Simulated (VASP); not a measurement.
A run of VASP 6.6.1 is set up as follows.

Contents of INCAR:

```
  ALGO = Normal
  EDIFF = 1E-7
  EDIFFG = -0.005
  ENCUT = 600
  GGA = CA
  GGA_COMPAT = F
  IBRION = 2
  ISIF = 3
  ISMEAR = 0
  LASPH = T
  LCHARG = F
  LREAL = F
  LWAVE = F
  NELM = 120
  NELMIN = 4
  NSW = 100
  PREC = Accurate
  SIGMA = 0.01
```

The input KPOINTS:

```
k-points
0
Gamma
  8 8 4
```

Contents of POSCAR:

```
SiC
1.0
    3.0760000000      0.0000000000      0.0000000000
   -1.5380000000      2.6638941420      0.0000000000
    0.0000000000      0.0000000000      5.0480000000
Si C
2 2
Direct
    0.3333333333      0.6666666667      0.0000000000
    0.6666666667      0.3333333333      0.5000000000
    0.3333333333      0.6666666667      0.3850000000
    0.6666666667      0.3333333333      0.8850000000
```

Potentials or basis: VASP PAW LDA potentials, release 64 (Si, C).

The run is started by

```bash
$ cat potpaw_LDA.64/Si/POTCAR potpaw_LDA.64/C/POTCAR > POTCAR
$ mpirun -np 1 vasp_std > vasp.out
```

**Question.** Predict the band gap on the k mesh.

**Answer.** 2.38 eV (least direct gap 3.91 eV).

**Question.** Predict the space group after relaxing (to 0.1 Å).

**Answer.** P6_3mc (No. 186).

**Question.** Estimate the relaxed cell.

**Answer.** a = 3.057 Å, b = 3.057 Å, c = 5.018 Å, α = 90.00°, β = 90.00°, γ = 120.00°.

Final structure:
```xyz
4
Lattice="3.0575 0.0000 0.0000 -1.5287 2.6479 0.0000 0.0000 0.0000 5.0176" Properties=species:S:1:pos:R:3 pbc="T T T"
Si    0.0000    1.7652    0.0230
Si    1.5287    0.8826    2.5318
C     0.0000    1.7652    1.9088
C     1.5287    0.8826    4.4175
```

A k mesh can miss the band edges. Zero-point motion and thermal expansion aren't in these numbers.

Timing: the LDA cell relaxation behind this (4 atoms in its input) needed 60 s of wall time on one MPI rank of Intel Xeon (Emerald Rapids). The host was shared, so the time is rough.
